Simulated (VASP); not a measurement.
# Au in VASP: single point with PBE+D3(BJ)

Aim: the single point of Au with PBE+D3(BJ).

Everything below comes from runs of VASP 6.6.1. Logs are shortened: lines on timing, memory, paths and dates and some standing lists are left out, and cuts for length are marked.

### 1 The cell of the first run

The cell holds a slab with vacuum, 3 atoms: a = 2.894 Å, b = 2.894 Å, c = 36.638 Å, α = 90.00°, β = 90.00°, γ = 120.00°.

### 2 Single point, PBE+D3(BJ)

INCAR reads:

```
  ALGO = Normal
  DIPOL = 0.5 0.5 0.366
  EDIFF = 1E-6
  ENCUT = 400
  GGA = PE
  GGA_COMPAT = False
  IDIPOL = 3
  ISIF = 2
  ISMEAR = 1
  IVDW = 12
  LASPH = True
  LCHARG = False
  LDIPOL = True
  LREAL = False
  LWAVE = False
  NBANDS = 24
  NELM = 120
  NELMDL = -8
  PREC = Accurate
  SIGMA = 0.1
```

KPOINTS reads:

```
k-points
0
Gamma
  15 15 1
```

POSCAR reads:

```
Au
1.0
    2.8939869475      0.0000000000      0.0000000000
   -1.4469934737      2.5062662148      0.0000000000
    0.0000000000      0.0000000000     36.6380180325
Au
3
Direct
    0.0000000000      0.0000000000      0.3002345812
    0.6666666667      0.3333333333      0.3660500526
    0.3333333333      0.6666666667      0.4314262508
```

Potentials or basis: VASP PAW PBE potentials, release 64 (Au).

Command:

```bash
cat potpaw_PBE.64/Au/POTCAR > POTCAR
mpirun -np 1 vasp_std > vasp.out
```

OUTCAR:

```text
EDIFF = 1E-6
   ENCUT = 400
   GGA = PE
   ISIF = 2
   ISMEAR = 1
   IVDW = 12
   LASPH = True
   LREAL = False
   NELM = 120
   NELMDL = -8
   PREC = Accurate
 IVDW          = 12

 ion  position               nearest neighbor table
   1  0.000  0.000  0.300-   2 2.93   2 2.93   2 2.93
   2  0.667  0.333  0.366-   3 2.92   3 2.92   3 2.92   1 2.93   1 2.93   1 2.93
   3  0.333  0.667  0.431-   2 2.92   2 2.92   2 2.92

  LATTYP: Found a hexagonal cell.
 ALAT       =     2.8939869475
 C/A-ratio  =    12.6600495086

  Lattice vectors:

 A1 = (   2.8939869475,   0.0000000000,   0.0000000000)
 A2 = (  -1.4469934737,   2.5062662148,   0.0000000000)
 A3 = (   0.0000000000,   0.0000000000,  36.6380180325)

Analysis of symmetry for initial positions (statically):
=====================================================================
 Subroutine PRICEL returns:
 Original cell was already a primitive cell.

 Routine SETGRP: Setting up the symmetry group for a
 hexagonal supercell.

 Subroutine GETGRP returns: Found  6 space group operations
 (whereof  6 operations were pure point group operations)
 out of a pool of 24 trial point group operations.

The static configuration has the point symmetry C_3v.

Analysis of symmetry for dynamics (positions and initial velocities):
=====================================================================
 Subroutine PRICEL returns:
 Original cell was already a primitive cell.

 Routine SETGRP: Setting up the symmetry group for a
 hexagonal supercell.

 Subroutine GETGRP returns: Found  6 space group operations
 (whereof  6 operations were pure point group operations)
 out of a pool of 24 trial point group operations.

The dynamic configuration has the point symmetry C_3v.

 Subroutine INISYM returns: Found  6 space group operations
 (whereof  6 operations are pure point group operations),
 and found     1 'primitive' translations

----------------------------------------------------------------------------------------

                                     Primitive cell

  volume of cell :     265.7393

  direct lattice vectors                    reciprocal lattice vectors
     2.893986948  0.000000000  0.000000000     0.345544060  0.199499956  0.000000000
    -1.446993474  2.506266215  0.000000000     0.000000000  0.398999912  0.000000000
     0.000000000  0.000000000 36.638018032     0.000000000  0.000000000  0.027294053

  length of vectors
     2.893986948  2.893986948 36.638018032     0.398999912  0.398999912  0.027294053

  position of ions in fractional coordinates (direct lattice)
     0.000000000  0.000000000  0.300234581
     0.666666667  0.333333333  0.366050053
     0.333333333  0.666666667  0.431426251

  ion indices of the primitive-cell ions
   primitive index   ion index
                 1           1
                 2           2
                 3           3

----------------------------------------------------------------------------------------

 KPOINTS: k-points

Automatic generation of k-mesh.
 Grid dimensions read from file:
 generate k-points for:   15   15    1

 Generating k-lattice:

  Cartesian coordinates                     Fractional coordinates (reciprocal lattice)
     0.023036271  0.013299997  0.000000000     0.066666667  0.000000000  0.000000000
     0.000000000  0.026599994  0.000000000     0.000000000  0.066666667  0.000000000
     0.000000000  0.000000000  0.027294053     0.000000000  0.000000000  1.000000000

  Length of vectors
     0.026599994  0.026599994  0.027294053

  Shift w.r.t. Gamma in fractional coordinates (k-lattice)
     0.000000000  0.000000000  0.000000000

 Subroutine IBZKPT returns following result:
 ===========================================

 Found     27 irreducible k-points:

 Following reciprocal coordinates:
            Coordinates               Weight
  0.000000  0.000000  0.000000      1.000000
  0.066667 -0.000000  0.000000      6.000000
  0.133333  0.000000  0.000000      6.000000
  0.200000 -0.000000  0.000000      6.000000
  0.266667  0.000000  0.000000      6.000000
  0.333333 -0.000000  0.000000      6.000000
[... 16 lines left out ...]
  0.333333  0.200000  0.000000     12.000000
  0.400000  0.200000  0.000000      6.000000
 [... further k-points ...]
   k-points           NKPTS =     27   k-points in BZ     NKDIM =     27   number of bands    NBANDS=     24
   number of dos      NEDOS =    301   number of ions     NIONS =      3
   total plane-waves  NPLWV =  96000
   dimension x,y,z NGX =    20 NGY =   20 NGZ =  240
   dimension x,y,z NGXF=    40 NGYF=   40 NGZF=  480
   ions per type =               3
   NGX,Y,Z   is equivalent  to a cutoff of  11.49, 11.49, 10.89 a.u.
   NGXF,Y,Z  is equivalent  to a cutoff of  22.98, 22.98, 21.78 a.u.
 SYSTEM =  unknown system
   PREC   = accura    normal or accurate (medium, high low for compatibility)
   ISTART =      0    job   : 0-new  1-cont  2-samecut
   ICHARG =      2    charge: 1-file 2-atom 10-const
   ISPIN  =      1    spin polarized calculation?
   LNONCOLLINEAR =      F non collinear calculations
   LSORBIT =      F    spin-orbit coupling
   LASPH  =      T    aspherical Exc in radial PAW
   ENCUT  =  400.0 eV  29.40 Ry    5.42 a.u.   4.72  4.72 59.75*2*pi/ulx,y,z
   NELM   =    120;   NELMIN=  2; NELMDL= -8     # of ELM steps
   EDIFF  = 0.1E-05   stopping-criterion for ELM
   LREAL  =      F    real-space projection
   EDIFFG = 0.1E-04   stopping-criterion for IOM
   NSW    =      0    number of steps for IOM
   IBRION =     -1    ionic relax: 0-MD 1-quasi-New 2-CG
   NFREE  =      0    steps in history (QN), initial steepest desc. (CG)
   ISIF   =      2    stress and relaxation
   ISYM   =      2    0-nonsym 1-usesym 2-fastsym
   POTIM  = 0.5000    time-step for ionic-motion
   TEBEG  =    0.0;   TEEND  =   0.0 temperature during run
   PSTRESS=    0.0 pullay stress
   NELECT =      33.0000    total number of electrons
   NUPDOWN=      -1.0000    fix difference up-down
   EMIN   =  10.00;   EMAX   =-10.00  energy-range for DOS
   EFERMI =   0.00;   METHOD = LEGACY
   ISMEAR =     1;   SIGMA  =   0.10  broadening in eV -4-tet -1-fermi 0-gaus
   EFERMI_NEDOS =   21; number of points for ismear=-14 and -15
   IALGO  =     38    algorithm
   IMIX   =      4    mixing-type and parameters
     AMIX     =   0.40;   BMIX     =  1.00
     AMIX_MAG =   1.60;   BMIX_MAG =  1.00
  volume/ion in A,a.u.               =      88.58       597.77
  Fermi-wavevector in a.u.,A,eV,Ry     =   0.816760  1.543452  9.076395  0.667096
  Thomas-Fermi vector in A             =   1.927086
   LORBIT       =      0    0 simple, 1 ext, 2 COOP (PROOUT), +10 PAW based schemes
   GGA     = PE    functional components
   LHFCALC =     F    Hartree Fock is set to
   AEXX    =    0.0000 exact exchange contribution
   IVDW    =    12    specifies the selected vdW correction
   LEPSILON=     F    determine dielectric tensor
   LRPA    =     F    only Hartree local field effects (RPA)
 non-spin polarized calculation
 Methfessel and Paxton  Order N= 1 SIGMA  =   0.10
  energy-cutoff  :      400.00
  volume of cell :      265.74
 maximum number of plane-waves:      4883
 NGX is ok and might be reduce to    20

 dipolmoment           0.000000      0.000000      0.003683 electrons x Angstroem

 number of electron      32.9999997 magnetization

 dipolmoment           0.000000      0.000000     -0.000253 electrons x Angstroem

 Free energy of the ion-electron system (eV)
  ---------------------------------------------------
  ext. energy  EPLUGINS =         0.00000000
  ---------------------------------------------------
  free energy    TOTEN  =        -9.07009961 eV

  energy without entropy =       -9.06815661  energy(sigma->0) =       -9.06945194

 E-fermi :  -2.4116     XC(G=0):  -2.9450

 val. band max:       -2.4328027492   @ k =   0.1333   0.1333   0.0000
 cond. band min:      -2.3672628118   @ k =   0.2000   0.0667   0.0000
 fundamental gap:      0.0655399374
 Fermi energy:        -2.4115668553

 k-point     1 :       0.0000    0.0000    0.0000
  band No.  band energies     occupation
      1     -11.1674      2.00000
      2      -9.6753      2.00000
      3      -9.2448      2.00000
      4      -6.8579      2.00000
      5      -6.6806      2.00000
      6      -6.6806      2.00000
[... 16 lines left out ...]
     23       3.0857      0.00000
     24       3.3219      0.00000

 k-point     2 :       0.0667   -0.0000    0.0000
  band No.  band energies     occupation
      1     -11.0317      2.00000
      2      -9.5383      2.00000
      3      -9.1216      2.00000
      4      -6.8501      2.00000
      5      -6.7750      2.00000
      6      -6.6084      2.00000
[... 16 lines left out ...]
     23       3.1934      0.00000
     24       3.4222      0.00000

 k-point     3 :       0.1333    0.0000    0.0000
  band No.  band energies     occupation
      1     -10.6413      2.00000
      2      -9.1564      2.00000
      3      -8.7827      2.00000
      4      -7.0174      2.00000
      5      -6.8910      2.00000
      6      -6.7711      2.00000
[... 16 lines left out ...]
     23       3.5166      0.00000
     24       3.7245      0.00000
[... 514 lines left out ...]
 k-point    23 :       0.3333    0.2000    0.0000
  band No.  band energies     occupation
      1      -8.1603      2.00000
      2      -8.1347      2.00000
      3      -7.8764      2.00000
      4      -7.4159      2.00000
      5      -7.1727      2.00000
      6      -6.8234      2.00000
[... 16 lines left out ...]
     23       6.7187      0.00000
     24       7.0180      0.00000

 k-point    24 :       0.4000    0.2000    0.0000
  band No.  band energies     occupation
      1      -8.1620      2.00000
      2      -8.1487      2.00000
      3      -7.9036      2.00000
      4      -7.4541      2.00000
      5      -7.1996      2.00000
      6      -6.7332      2.00000
[... 16 lines left out ...]
     23       6.8747      0.00000
     24       7.1193      0.00000

 [... further k-points ...]

------------------------ aborting loop because EDIFF is reached ----------------------------------------

 vacuum level on the upper side and lower side of the slab       (xc-potential included)        -0.011        -0.005

 Edisp (eV)   -1.33682

 E8    (eV) :    -0.6281

  FORCE on cell =-STRESS in cart. coord.  units (eV):
  Direction    XX          YY          ZZ          XY          YZ          ZX
  --------------------------------------------------------------------------------------
  -------------------------------------------------------------------------------------
  Total      -2.34733    -2.34733    -0.03734    -0.00000     0.00000    -0.00000
  in kB     -14.15237   -14.15237    -0.22514    -0.00000     0.00000    -0.00000
  external pressure =       -9.51 kB  Pullay stress =        0.00 kB

 VOLUME and BASIS-vectors are now :
 -----------------------------------------------------------------------------
  energy-cutoff  :      400.00
  volume of cell :      265.74
      direct lattice vectors                 reciprocal lattice vectors
     2.893986948  0.000000000  0.000000000     0.345544060  0.199499956  0.000000000
    -1.446993474  2.506266215  0.000000000     0.000000000  0.398999912  0.000000000
     0.000000000  0.000000000 36.638018032     0.000000000  0.000000000  0.027294053

 POSITION                                       TOTAL-FORCE (eV/Angst)
 -----------------------------------------------------------------------------------
      0.00000      0.00000     11.00000        -0.000000      0.000000      0.028612
      1.44699      0.83542     13.41135        -0.000000      0.000000     -0.057710
     -0.00000      1.67084     15.80660         0.000000      0.000000      0.029098
 -----------------------------------------------------------------------------------
    total drift:                               -0.000000      0.000000      0.000110

  FREE ENERGIE OF THE ION-ELECTRON SYSTEM (eV)
  ---------------------------------------------------
  free  energy   TOTEN  =       -10.4069220555 eV

  energy  without entropy=      -10.4049790564  energy(sigma->0) =      -10.40627439

 vacuum level on the upper side and lower side of the slab         2.764         2.770
```

It took 4.3 min on 1 thread of Intel Xeon 8481C, shared host; peak memory 0.33 GiB.

Results:

* Free energy: -10.4069 eV
* Largest force: 0.058 eV/Å
* Band gap on the k mesh: zero (an odd number of electrons rules out a gap without spin polarisation)
* Dispersion energy per atom: -0.446 eV

Forces on the atoms (eV/Å):
```
Au   0.000  0.000  0.029
Au   0.000  0.000 -0.058
Au   0.000  0.000  0.029
```

Caveat: spin-orbit coupling is left out, which moves the levels of the heavy elements.

The gap in the log of VASP goes by the Fermi energy; the results here count the filled bands.